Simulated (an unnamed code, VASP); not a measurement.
**W in VASP and in the unnamed code**

```
W
1.0
     4.50203    0.00000    0.00000
    -2.25102    3.89888    0.00000
     0.00000    0.00000   19.67590
W
5
Direct
  0.83333 0.16667 0.41981
  0.16667 0.83333 0.45614
  0.50000 0.50000 0.50000
  0.83333 0.16667 0.54386
  0.16667 0.83333 0.58019
```

Alike in both runs: functional PBE; k mesh 9 × 9 × 1; occupations fermi-dirac, width 0.08 eV; no spin polarisation.

The unnamed code relaxed the structure, and its values are those at the end. VASP's run is a single point on that final structure, the one shown.

|  | VASP | unnamed code |
| --- | --- | --- |
| version | VASP 6.6.1 | unnamed code |
| potentials or method | VASP PAW PBE potentials, release 64 (W_sv) | PAW with the unnamed code's default frozen-core files, scalar-relativistic |
| plane-wave cutoff (eV) | 520 | 420 |
| valence electrons in the cell | 70 | 70 |

|  | VASP | unnamed code | unnamed code less VASP |
| --- | --- | --- | --- |
| rms of the force components (eV/Å) | 0.047 | 0.003 | -0.0439 |

The unnamed code's warnings: stress scf threshold loose.

Spin-orbit coupling is off throughout.

Run times:

|  | VASP | unnamed code |
| --- | --- | --- |
| wall time | not given | 15 s |
| run on | 1 core | 2 threads |
| processor | Intel Xeon 6975P-C (Granite Rapids) | AMD EPYC 9R45 (Zen 5) |
| launch command | `mpirun -np 1 vasp_std > vasp.out` | `dft run input.yaml --threads 2 --pin off --max-ram 4096MiB --backend cpu --events-out ev --progress --plain --runs-dir out` |

Each time is that of a single run on a shared host, so it is rough. The unnamed code's time covers its whole relaxation, of 5 steps. The unnamed code was a development build.
